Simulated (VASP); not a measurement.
# SnO in VASP: single point with PBE+D3(BJ)

Aim: the single point of SnO with PBE+D3(BJ).

Program: VASP 6.6.1. These are calculated values, not measurements. Logs are shortened: lines on timing, memory, paths and dates and some standing lists are left out, and cuts for length are marked.

### 1 The cell of the first run

The cell holds a slab with vacuum, 8 atoms: a = 3.820 Å, b = 3.820 Å, c = 22.226 Å, α = 90.00°, β = 90.00°, γ = 90.00°.

### 2 Single point, PBE+D3(BJ) (layers slid over each other, then relaxed in part)

INCAR reads:

```
ALGO     = Normal         # electronic algorithm
DIPOL    = 0.5 0.5 0.364
EDIFF    = 1E-6           # SCF threshold, eV
ENCUT    = 520            # plane-wave cutoff, eV
GGA      = PE             # functional
GGA_COMPAT= F            
IDIPOL   = 3            
ISIF     = 2              # what is computed and relaxed
ISMEAR   = 0              # smearing method
IVDW     = 12             # dispersion correction
LASPH    = T              # aspherical terms in the spheres
LCHARG   = T              # write CHGCAR
LDIPOL   = T            
LELF     = T              # ELF
LREAL    = F              # projectors in reciprocal space
LVACPOTAV= T            
LVHAR    = T            
LWAVE    = F              # write WAVECAR
NBANDS   = 50             # bands
NELM     = 120            # most SCF steps
NELMDL   = -8           
PREC     = Accurate       # precision mode
SIGMA    = 0.05           # smearing width, eV
```

KPOINTS reads:

```
k-points
0
Gamma
  7 7 1
```

POSCAR reads:

```
SnO
1.0
    3.8201526153      0.0003049773      0.0000000000
   -0.0003049773      3.8201526153      0.0000000000
    0.0000000000      0.0000000000     22.2260756252
Sn O
4 4
Direct
    0.9999457100      0.9999457100      0.2024648920
    0.4999457100      0.4999457100      0.3080394456
    0.9999457100      0.9999457100      0.4193195569
    0.4999457100      0.4999457100      0.5248970915
    0.9999457100      0.4999457100      0.2553092780
    0.4999457100      0.9999457100      0.2553066515
    0.9999457100      0.4999457100      0.4720437687
    0.4999457100      0.9999457100      0.4720411699
```

Potentials or basis: VASP PAW PBE potentials, release 64 (Sn_d, O).

Command:

```console
cat potpaw_PBE.64/Sn_d/POTCAR potpaw_PBE.64/O/POTCAR > POTCAR
mpirun -np 1 vasp_std > vasp.out
```

OUTCAR:

```text
EDIFF = 1E-6
   ENCUT = 520
   GGA = PE
   ISIF = 2
   ISMEAR = 0
   IVDW = 12
   LASPH = T
   LREAL = F
   NELM = 120
   NELMDL = -8
   PREC = Accurate
 IVDW          = 12

 ion  position               nearest neighbor table
   1  1.000  1.000  0.202-   6 2.24   6 2.24   5 2.24   5 2.24   2 3.58   2 3.58   2 3.58   2 3.58

   2  0.500  0.500  0.308-   5 2.24   5 2.24   6 2.24   6 2.24   1 3.58   1 3.58   1 3.58   1 3.58
                             3 3.66   3 3.66   3 3.66   3 3.66
   3  1.000  1.000  0.419-   8 2.24   8 2.24   7 2.24   7 2.24   4 3.58   4 3.58   4 3.58   4 3.58
                             2 3.66   2 3.66   2 3.66   2 3.66
   4  0.500  0.500  0.525-   7 2.24   7 2.24   8 2.24   8 2.24   3 3.58   3 3.58   3 3.58   3 3.58

   5  1.000  0.500  0.255-   2 2.24   2 2.24   1 2.24   1 2.24
   6  0.500  1.000  0.255-   2 2.24   2 2.24   1 2.24   1 2.24
   7  1.000  0.500  0.472-   3 2.24   3 2.24   4 2.24   4 2.24
   8  0.500  1.000  0.472-   3 2.24   3 2.24   4 2.24   4 2.24

  LATTYP: Found a simple tetragonal cell.
 ALAT       =     3.8201526275
 C/A-ratio  =     5.8181119428

  Lattice vectors:

 A1 = (   3.8201526153,   0.0003049773,   0.0000000000)
 A2 = (  -0.0003049773,   3.8201526153,   0.0000000000)
 A3 = (   0.0000000000,   0.0000000000,  22.2260756252)

Analysis of symmetry for initial positions (statically):
=====================================================================
 Subroutine PRICEL returns:
 Original cell was already a primitive cell.

 Routine SETGRP: Setting up the symmetry group for a
 simple tetragonal supercell.

 Subroutine GETGRP returns: Found  8 space group operations
 (whereof  2 operations were pure point group operations)
 out of a pool of 16 trial point group operations.

The static configuration has the point symmetry C_1h.
 The point group associated with its full space group is C_4v.

Analysis of symmetry for dynamics (positions and initial velocities):
=====================================================================
 Subroutine PRICEL returns:
 Original cell was already a primitive cell.

 Routine SETGRP: Setting up the symmetry group for a
 simple tetragonal supercell.

 Subroutine GETGRP returns: Found  8 space group operations
 (whereof  2 operations were pure point group operations)
 out of a pool of 16 trial point group operations.

The dynamic configuration has the point symmetry C_1h.
 The point group associated with its full space group is C_4v.

[... 104 lines left out ...]
   TEBEG  =    0.0;   TEEND  =   0.0 temperature during run
   PSTRESS=    0.0 pullay stress
   NELECT =      80.0000    total number of electrons
   NUPDOWN=      -1.0000    fix difference up-down
   EMIN   =  10.00;   EMAX   =-10.00  energy-range for DOS
   EFERMI =   0.00;   METHOD = LEGACY
   ISMEAR =     0;   SIGMA  =   0.05  broadening in eV -4-tet -1-fermi 0-gaus
   EFERMI_NEDOS =   21; number of points for ismear=-14 and -15
   IALGO  =     38    algorithm
   IMIX   =      4    mixing-type and parameters
     AMIX     =   0.40;   BMIX     =  1.00
     AMIX_MAG =   1.60;   BMIX_MAG =  1.00
  volume/ion in A,a.u.               =      40.54       273.61
  Fermi-wavevector in a.u.,A,eV,Ry     =   1.026668  1.940121 14.341187  1.054047
  Thomas-Fermi vector in A             =   2.160573
   LORBIT       =      0    0 simple, 1 ext, 2 COOP (PROOUT), +10 PAW based schemes
   GGA     = PE    functional components
   LHFCALC =     F    Hartree Fock is set to
   AEXX    =    0.0000 exact exchange contribution
   IVDW    =    12    specifies the selected vdW correction
   LEPSILON=     F    determine dielectric tensor
   LRPA    =     F    only Hartree local field effects (RPA)
 non-spin polarized calculation
 Gauss-broadening in eV      SIGMA  =   0.05
  energy-cutoff  :      520.00
  volume of cell :      324.36
 maximum number of plane-waves:      8769
   NGX = 15   NGY = 15   NGZ = 83

 dipolmoment           0.000000      0.000000      0.000045 electrons x Angstroem

 number of electron      79.9999970 magnetization

 dipolmoment           0.000000      0.000000     -0.000186 electrons x Angstroem

 Free energy of the ion-electron system (eV)
  ---------------------------------------------------
  ext. energy  EPLUGINS =         0.00000000
  ---------------------------------------------------
  free energy    TOTEN  =       -45.26953881 eV

  energy without entropy =      -45.26953881  energy(sigma->0) =      -45.26953881

 E-fermi :   0.6079     XC(G=0):  -5.0758

 val. band max:        0.3629223047   @ k =   0.1429   0.0000   0.0000
 cond. band min:       1.5987715454   @ k =   0.4286   0.4286   0.0000
 fundamental gap:      1.2358492407
 Fermi energy:         0.6078502055

 k-point     1 :       0.0000    0.0000    0.0000
  band No.  band energies     occupation
      1     -21.1326      2.00000
      2     -21.1218      2.00000
      3     -20.7574      2.00000
      4     -20.7485      2.00000
      5     -20.7433      2.00000
      6     -20.7432      2.00000
[... 519 lines left out ...]
     49       6.5526      0.00000
     50       6.6034      0.00000

------------------------ aborting loop because EDIFF is reached ----------------------------------------

 Edisp (eV)   -1.46132

 E8    (eV) :    -0.6502

  FORCE on cell =-STRESS in cart. coord.  units (eV):
  Direction    XX          YY          ZZ          XY          YZ          ZX
  --------------------------------------------------------------------------------------
  -------------------------------------------------------------------------------------
  Total       0.51034     0.51034     0.28187    -0.00000     0.00000    -0.00000
  in kB       2.52086     2.52086     1.39232    -0.00000     0.00000    -0.00000
  external pressure =        2.14 kB  Pullay stress =        0.00 kB

 VOLUME and BASIS-vectors are now :
 -----------------------------------------------------------------------------
  energy-cutoff  :      520.00
  volume of cell :      324.36
      direct lattice vectors                 reciprocal lattice vectors
     3.820152615  0.000304977  0.000000000     0.261769645  0.000020898  0.000000000
    -0.000304977  3.820152615  0.000000000    -0.000020898  0.261769645  0.000000000
     0.000000000  0.000000000 22.226075625     0.000000000  0.000000000  0.044992198

 POSITION                                       TOTAL-FORCE (eV/Angst)
 -----------------------------------------------------------------------------------
      3.81964      3.82025      4.50000         0.000000     -0.000000     -0.098265
      1.90972      1.91002      6.84651        -0.000000     -0.000000      0.090735
      3.81964      3.82025      9.31983        -0.000000     -0.000000     -0.093282
      1.90972      1.91002     11.66640         0.000000     -0.000000      0.094673
      3.81979      1.91017      5.67452         0.000000     -0.000000      0.005290
      1.90956      3.82010      5.67446        -0.000000      0.000000      0.005290
      3.81979      1.91017     10.49168         0.000000     -0.000000     -0.002221
      1.90956      3.82010     10.49162        -0.000000      0.000000     -0.002221
 -----------------------------------------------------------------------------------
    total drift:                               -0.000001     -0.000001     -0.000570

  FREE ENERGIE OF THE ION-ELECTRON SYSTEM (eV)
  ---------------------------------------------------
  free  energy   TOTEN  =       -46.7308632558 eV

  energy  without entropy=      -46.7308632558  energy(sigma->0) =      -46.73086326

 vacuum level on the upper side and lower side of the slab         4.892         4.894
```

Run time: 5.3 min. Hardware: 1 thread of Oxide Virtual Turin-like, shared host; peak memory 0.36 GiB.

What came out:

* Free energy: -46.7309 eV
* Largest force: 0.098 eV/Å
* Band gap on the k mesh: 1.24 eV (least direct gap 2.18 eV)
* Dispersion energy per atom: -0.183 eV

Forces in eV/Å, atoms in the order of the input:
```
Sn   0.000  0.000 -0.098
Sn   0.000  0.000  0.091
Sn   0.000  0.000 -0.093
Sn   0.000  0.000  0.095
O    0.000  0.000  0.005
O    0.000  0.000  0.005
O    0.000  0.000 -0.002
O    0.000  0.000 -0.002
```

Caveat: the cell differs from its parent crystal (layers slid over each other, then relaxed in part); spin-orbit coupling is left out, which moves the levels of the heavy elements.
